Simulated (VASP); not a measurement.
The system is Co.

```
Co
1.0
    -1.40579    1.40579    1.40579
     1.40579   -1.40579    1.40579
     1.40579    1.40579   -1.40579
Co
1
Direct
  0.00000 0.00000 0.00000
```

This isn't the form of Co at room conditions, which is hcp.

Base run:

```yaml
Program: VASP 6.6.1
Functional: PBE
Potentials_or_basis: VASP PAW PBE potentials, release 64 (Co)
Cutoff: 520 eV
k_mesh: 16 × 16 × 16
Occupations: fermi-dirac, width 0.08 eV
Spin: no spin polarisation
```

Its results: pressure -11.2 GPa.

**Question.** The run is repeated on the same cell with these changes: spin from no spin polarisation to collinear spin, ferromagnetic start; further incar settings from ALGO = Normal; EDIFF = 1e-07; NBANDS = 10 to ALGO = Normal; EDIFF = 1e-06; NBANDS = 14. What comes out?

**Answer.** Pressure -0.8 GPa; net moment 1.74 μB per cell; site moments Co +1.77 μB.

Caveats: the cell stands under tension (at least some runs).

Of two timed runs behind this (PBE single point), the shorter needed 6.5 s of wall time and the longer 18 s, on one MPI rank of Intel Xeon 6975P-C (Granite Rapids). Launch command: `mpirun -np 1 vasp_std > vasp.out`. The hosts were shared with other jobs.
